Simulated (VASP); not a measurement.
# Al16HO24 (a cell with a defect) in VASP: single point with PBE

Aim: the single point of Al16HO24 (a cell with a defect) with PBE.

Everything below comes from runs of VASP 6.6.1. Logs are shortened: lines on timing, memory, paths and dates and some standing lists are left out, and cuts for length are marked.

### Step 1. The cell of the first run

The cell holds a defect, 41 atoms: a = 11.793 Å, b = 5.815 Å, c = 5.615 Å, α = 90.00°, β = 75.94°, γ = 90.00°.

### Step 2. Single point, PBE, collinear spin

The input, INCAR:

```
PREC = Accurate
ENCUT = 520
EDIFF = 1E-6
ISMEAR = -1
SIGMA = 0.05
LREAL = Auto
LASPH = True
NELM = 200
ALGO = Normal
ISIF = 2
LWAVE = False
LCHARG = False
ISPIN = 2
MAGMOM = 0 0 0 0 0 0 0 0 0 0 0 0 0 0 0 0 0 0 0 0 0 0 0 0.14 0 0 0 0 0 0 0 0 0 0 0 0 0 0 0 0 0.33
LORBIT = 11
GGA = PE
NBANDS = 126
GGA_COMPAT = False
```

The input, KPOINTS:

```
regular mesh
0
Gamma
  1 3 3
```

The input, POSCAR:

```
Al16HO24
1.0
  -11.7928040000      0.0000000000      0.0000000000
    0.0000000000     -5.8149540000      0.0000000000
   -1.3644420000      0.0000000000      5.4468590000
Al O H
16 24 1
Direct
    0.5902189950      0.2478588825      0.1993123009
    0.4052207203      0.2468537154      0.7956618668
    0.8452653348      0.2587115908      0.3271898538
    0.1580247374      0.2509531460      0.6830119891
    0.0900471398      0.0026153259      0.2056941441
    0.9104640684      0.0006969961      0.7998688786
    0.3407246898     -0.0009623464      0.3167166618
    0.6556744712     -0.0020251235      0.6763127153
    0.5893972113      0.7493491780      0.2005531996
    0.4098451807      0.7474765922      0.7947066373
    0.8442462978      0.7521003606      0.3240928396
    0.1591685851      0.7510473858      0.6836824673
    0.0946943287      0.5032342474      0.2047271648
    0.9096912630      0.5022062083      0.8010763635
    0.3418694473      0.4991164161      0.3173946673
    0.6546437985      0.4913911615      0.6732034003
    0.6611382643      0.2467476097      0.8861608130
    0.3357740704      0.2491311195      0.1091575897
    0.9955174744      0.2525863489      0.7447231515
    0.0075396790      0.2568470877      0.2650263207
    0.3254231094      0.2480248339      0.5634992571
    0.6744429347      0.2476320535      0.4279629783
    0.1622263249      0.0016342348      0.8927479121
    0.8561137140      0.0117142801      0.1212831101
    0.4933566675      0.0008251140      0.7375626944
    0.5035497310     -0.0005478977      0.2544569265
    0.8258048431      0.0001019785      0.5727721243
    0.1726329065     -0.0002951012      0.4355926966
    0.6438404317      0.7383310341      0.8791755028
    0.3376765944      0.7484408303      0.1076565411
    0.9963472984      0.7506294977      0.7459324723
    0.0065575709      0.7492461677      0.2628480010
    0.3272676195      0.7503801406      0.5648023935
    0.6741123227      0.7500262255      0.4275385135
    0.1641264787      0.5009492766      0.8912292387
    0.8387530230      0.5033713078      0.1142159178
    0.4923679487      0.4932618556      0.7353689530
    0.5043717708      0.4974558698      0.2556836885
    0.8254624909      0.5024732784      0.5724212799
    0.1744797888      0.5020498872      0.4369046454
    0.7499930281     -0.1246071766      0.9999884337
```

Potentials or basis: VASP PAW PBE potentials, release 64 (Al, O, H).

On the command line:

```console
> cat potpaw_PBE.64/Al/POTCAR potpaw_PBE.64/O/POTCAR potpaw_PBE.64/H/POTCAR > POTCAR
> mpirun -np 1 vasp_std > vasp.out
```

OUTCAR:

```text
PREC = Accurate
   ENCUT = 520
   EDIFF = 1E-6
   ISMEAR = -1
   LREAL = Auto
   LASPH = True
   NELM = 200
   ISIF = 2
   ISPIN = 2
   LORBIT = 11
   GGA = PE

 ion  position               nearest neighbor table
   1  0.590  0.248  0.199-  26 1.75  38 1.75  17 1.75  22 1.80   9 2.90   9 2.92  15 3.20  16 3.20
                             8 3.20   7 3.20   3 3.26  16 3.26   8 3.30
   2  0.405  0.247  0.796-  37 1.75  25 1.75  18 1.75  21 1.78  10 2.90  10 2.91   4 3.13   7 3.18
                            16 3.19  15 3.20   8 3.21   7 3.30  15 3.30
   3  0.845  0.259  0.327-  24 1.83  20 1.86  36 1.87  39 1.95  22 1.96  27 2.02  11 2.87  16 2.92
                            11 2.95   8 3.00   5 3.17  13 3.19  14 3.20   6 3.24   1 3.26  14 3.26
   4  0.158  0.251  0.683-  19 1.86  23 1.88  35 1.88  21 1.92  40 1.99  28 1.99  12 2.91  12 2.91
                            15 2.97   7 2.98   2 3.13   6 3.18   5 3.19  14 3.19  13 3.20  13 3.30
   5  0.090  0.003  0.206-  23 1.76  20 1.76  32 1.76  28 1.80  13 2.90  13 2.91   7 3.17  11 3.17
                             3 3.17   4 3.19  12 3.20   4 3.31  12 3.33
   6  0.910  0.001  0.800-  31 1.76  19 1.76  24 1.76  27 1.80  41 2.08  14 2.90  14 2.92   4 3.18
                            12 3.19  11 3.20   3 3.24   8 3.24  11 3.29   3 3.30
   7  0.341  0.999  0.317-  26 1.87  18 1.87  30 1.88  28 1.93  21 1.98  33 1.99  15 2.91  15 2.91
                            12 2.96   4 2.98   5 3.17   2 3.18   9 3.19  10 3.20   1 3.20   2 3.30
   8  0.656  0.998  0.676-  25 1.86  29 1.88  17 1.88  27 1.95  34 1.98  22 1.99  16 2.87  16 2.95
                            11 2.96   3 3.00  10 3.17   1 3.20   9 3.20   2 3.21   6 3.24   9 3.29
   9  0.589  0.749  0.201-  26 1.76  38 1.76  29 1.76  34 1.80  41 2.09   1 2.90   1 2.92  15 3.18
                             7 3.19   8 3.20  16 3.24  11 3.24   8 3.29  16 3.30
  10  0.410  0.747  0.795-  30 1.76  37 1.76  25 1.76  33 1.80   2 2.90   2 2.91  12 3.17   8 3.17
                            16 3.17  15 3.19   7 3.20  15 3.31   7 3.33
  11  0.844  0.752  0.324-  32 1.86  24 1.88  36 1.88  34 1.95  27 1.98  39 1.99   3 2.87   3 2.95
                             8 2.96  16 3.00   5 3.17  14 3.20   6 3.20  13 3.21   9 3.24   6 3.29
  12  0.159  0.751  0.684-  31 1.87  35 1.87  23 1.88  33 1.93  40 1.98  28 1.99   4 2.91   4 2.91
                             7 2.96  15 2.98  10 3.17  13 3.18   6 3.19   5 3.20  14 3.20  13 3.30
  13  0.095  0.503  0.205-  20 1.75  32 1.75  35 1.75  40 1.78   5 2.90   5 2.91  15 3.13  12 3.18
                             3 3.19   4 3.20  11 3.21  12 3.30   4 3.30
  14  0.910  0.502  0.801-  31 1.75  19 1.75  36 1.75  39 1.80   6 2.90   6 2.92   4 3.19   3 3.20
                            11 3.20  12 3.20  16 3.26   3 3.26  11 3.30
  15  0.342  0.499  0.317-  38 1.86  30 1.88  18 1.88  40 1.92  21 1.99  33 1.99   7 2.91   7 2.91
                             4 2.97  12 2.98  13 3.13   9 3.18  10 3.19   1 3.20   2 3.20   2 3.30
  16  0.655  0.491  0.673-  29 1.83  37 1.86  17 1.87  22 1.95  39 1.96  34 2.02   8 2.87   3 2.92
                             8 2.95  11 3.00  10 3.17   2 3.19   1 3.20   9 3.24  14 3.26   1 3.26
  17  0.661  0.247  0.886-   1 1.75  16 1.87   8 1.88
  18  0.336  0.249  0.109-   2 1.75   7 1.87  15 1.88
  19  0.996  0.253  0.745-  14 1.75   6 1.76   4 1.86
[... 6 lines left out ...]
  26  0.504  0.999  0.254-   1 1.75   9 1.76   7 1.87
  27  0.826  0.000  0.573-   6 1.80   8 1.95  11 1.98   3 2.02
  28  0.173  1.000  0.436-   5 1.80   7 1.93  12 1.99   4 1.99
  29  0.644  0.738  0.879-   9 1.76  16 1.83   8 1.88
  30  0.338  0.748  0.108-  10 1.76  15 1.88   7 1.88
  31  0.996  0.751  0.746-  14 1.75   6 1.76  12 1.87
[... 833 lines left out ...]

 spin component 2

 k-point     1 :       0.0000    0.0000    0.0000
  band No.  band energies     occupation
      1     -13.7379      1.00000
      2     -13.3108      1.00000
      3     -13.0868      1.00000
      4     -12.2043      1.00000
      5     -12.1924      1.00000
      6     -12.0793      1.00000
[... 544 lines left out ...]
    107      14.3488      0.00000
    108      14.4269      0.00000
 [bands above 108 left out]

------------------------ aborting loop because EDIFF is reached ----------------------------------------

  FORCE on cell =-STRESS in cart. coord.  units (eV):
  Direction    XX          YY          ZZ          XY          YZ          ZX
  --------------------------------------------------------------------------------------
  -------------------------------------------------------------------------------------
  Total       20.0553606     21.0995398     21.9912325      1.7954938     -0.8782358     -3.1346522
  in kB       86.0263626     90.5053119     94.3301785      7.7016718     -3.7671441    -13.4459176
  external PRESSURE =      90.2872843 kB  Pullay stress =       0.0000000 kB

 VOLUME and BASIS-vectors are now :
 -----------------------------------------------------------------------------
  energy-cutoff  :      520.00
  volume of cell :      373.52
      direct lattice vectors                 reciprocal lattice vectors
   -11.792804000  0.000000000  0.000000000    -0.084797475  0.000000000 -0.021241827
     0.000000000 -5.814954000  0.000000000     0.000000000 -0.171970406  0.000000000
    -1.364442000  0.000000000  5.446859000     0.000000000  0.000000000  0.183592048

 POSITION                                       TOTAL-FORCE (eV/Angst)
 -----------------------------------------------------------------------------------
     -7.23229     -1.44129      1.08563        -0.020667      0.017305      0.025710
     -5.86432     -1.43544      4.33386        -0.005269      0.006572     -0.000862
    -10.41448     -1.50440      1.78216        -0.013872      0.004930      0.009124
     -2.79548     -1.45928      3.72027         0.000491     -0.005691     -0.002772
     -1.34257     -0.01521      1.12039        -0.006493     -0.005348     -0.000968
    -11.82830     -0.00405      4.35677         0.010951     -0.005360     -0.015223
[... 33 lines left out ...]
     -2.65374     -2.91940      2.37976         0.004550      0.017672     -0.001055
    -10.20895     -5.09037      5.44680         0.000855      0.001093      0.000238
 -----------------------------------------------------------------------------------
    total drift:                               -0.005061     -0.002364     -0.003298

  FREE ENERGIE OF THE ION-ELECTRON SYSTEM (eV)
  ---------------------------------------------------
  free  energy   TOTEN  =      -298.5133072157 eV

  energy  without entropy=     -298.5132945018  energy(sigma->0) =     -298.51330086

 total charge

# of ion       s       p       d       tot
------------------------------------------
    1        0.356   0.457   0.000   0.813
    2        0.360   0.465   0.000   0.824
    3        0.307   0.394   0.000   0.701
    4        0.303   0.387   0.000   0.691
    5        0.356   0.456   0.000   0.812
    6        0.354   0.455   0.000   0.809
[... 33 lines left out ...]
   40        1.549   3.641   0.000   5.191
   41        0.464   0.013   0.000   0.478
--------------------------------------------------
tot         42.953  94.247   0.000 137.200

 magnetization (x)

# of ion       s       p       d       tot
------------------------------------------
    1       -0.000   0.000   0.000   0.000
    2        0.000   0.000   0.000   0.001
    3        0.002   0.003   0.000   0.005
    4        0.000  -0.000   0.000   0.000
    5       -0.000  -0.000   0.000  -0.000
    6       -0.001   0.000   0.000  -0.000
[... 33 lines left out ...]
   40        0.000   0.000   0.000   0.001
   41        0.252   0.001   0.000   0.253
--------------------------------------------------
tot          0.296   0.353   0.000   0.649
```

It took 8.4 min on 1 thread of Intel Xeon 6975P-C (Granite Rapids), shared host; peak memory 0.73 GiB.

What came out:

| Quantity | Value |
| --- | --- |
| Free energy | -298.5133 eV |
| Pressure | 9.0 GPa |
| Largest force | 0.039 eV/Å |
| Band gap on the k mesh | 0.99 eV |
| Net moment | 1.00 μB per cell |
| Site moments | Al +0.00, +0.01, -0.00 (each value once); O +0.01, +0.00, +0.16 (each value once); H +0.25 μB |
| Valence electrons inside the program's atomic spheres | Al 0.81, 0.82, 0.70, 0.69 (each value once); O 5.18, 5.22, 5.19, 5.17 (each value once); H 0.48 |

Forces in eV/Å, atoms in the order of the input:
```
Al  -0.021  0.017  0.026
Al  -0.005  0.007 -0.001
Al  -0.014  0.005  0.009
Al   0.000 -0.006 -0.003
Al  -0.006 -0.005 -0.001
Al   0.011 -0.005 -0.015
Al   0.005  0.006 -0.001
Al   0.018  0.003 -0.003
Al  -0.014  0.005  0.013
Al   0.008  0.005  0.000
Al  -0.018 -0.003  0.003
Al  -0.004 -0.006  0.000
Al   0.006 -0.008  0.001
Al   0.021 -0.018 -0.027
Al  -0.001  0.006  0.002
Al   0.014 -0.005 -0.010
O    0.004  0.001  0.003
O    0.005 -0.005  0.015
O   -0.010  0.004 -0.006
O    0.007 -0.004  0.010
O   -0.005 -0.017  0.002
O   -0.005 -0.006 -0.012
O   -0.002  0.007 -0.008
O    0.012  0.011 -0.006
O   -0.001 -0.002 -0.007
O    0.016 -0.004  0.007
O    0.005  0.007 -0.002
O    0.007  0.018 -0.007
O   -0.012 -0.013  0.004
O    0.001 -0.007  0.010
O   -0.014  0.005 -0.005
O    0.001  0.001  0.007
O   -0.007 -0.018  0.007
O   -0.006 -0.006  0.005
O   -0.006  0.004 -0.015
O   -0.006  0.001 -0.002
O   -0.007  0.005 -0.010
O    0.010 -0.004  0.006
O    0.005  0.006  0.011
O    0.005  0.018 -0.001
H    0.001  0.001  0.000
```

Caveat: the k points lie up to 0.55 Å⁻¹ apart.
